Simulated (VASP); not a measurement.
Write the native input for VASP 6.6.1 that does the following.

```
Task                   : single point
Functional             : r2SCAN
Potentials or basis    : VASP PAW PBE potentials, release 64 (Lu)
Cutoff                 : 520 eV
k mesh                 : 7 × 7 × 7
Occupations            : fermi-dirac, width 0.1 eV
Spin                   : no spin polarisation
Dipole correction      : no
Further INCAR settings : ALGO = Normal; EDIFF = 1e-06; NBANDS = 18
```

Lu:

```
CELL_PARAMETERS angstrom
3.18489 0.00000 0.00000
0.00000 3.18489 0.00000
0.00000 0.00000 3.18489
ATOMIC_POSITIONS crystal
Lu 0.00000 0.00000 0.00000
```

This isn't the form of Lu at room conditions, which is hcp.

One way to write it, as run:

POSCAR

```
Lu
1.0
    3.1848938663      0.0000000000      0.0000000000
    0.0000000000      3.1848938663      0.0000000000
    0.0000000000      0.0000000000      3.1848938663
Lu
1
Direct
    0.0000000000      0.0000000000      0.0000000000
```

INCAR.step1

```
SYSTEM = Lu
PREC = Accurate
ENCUT = 520
ISMEAR = -1
SIGMA = 0.1
LREAL = .FALSE.
LASPH = .TRUE.
NELM = 80
NBANDS = 18
GGA = PE
ALGO = Normal
EDIFF = 1E-4
LWAVE = .TRUE.
LCHARG = .FALSE.
```

INCAR.step2

```
SYSTEM = Lu
PREC = Accurate
ENCUT = 520
EDIFF = 1E-6
ISMEAR = -1
SIGMA = 0.1
LREAL = .FALSE.
LASPH = .TRUE.
NELM = 80
ALGO = Normal
ISIF = 2
LWAVE = .FALSE.
LCHARG = .FALSE.
METAGGA = R2SCAN
LMIXTAU = .TRUE.
NBANDS = 18
ISTART = 1
```

KPOINTS

```
Automatic mesh
0
G
  7 7 7
  0 0 0
```

Potentials or basis: VASP PAW PBE potentials, release 64 (Lu).

The run is started by

```console
$ cat potpaw_PBE.64/Lu/POTCAR > POTCAR
$ cp INCAR.step1 INCAR
$ mpirun -np 1 vasp_std > vasp.out
$ cp INCAR.step2 INCAR
$ mpirun -np 1 vasp_std > vasp.out
```

Results of the run:

| Item | Value |
| --- | --- |
| Pressure | 0.0 GPa |
| Band gap on the k mesh | zero (an odd number of electrons rules out a gap without spin polarisation) |

Caveat: the PAW data sets were made with another functional, which shifts forces and pressure a little; spin-orbit coupling is left out, which moves the levels of the heavy elements.

Wall time 38 s on 1 thread of Intel Xeon 8481C (shared host), peak memory 0.15 GiB.
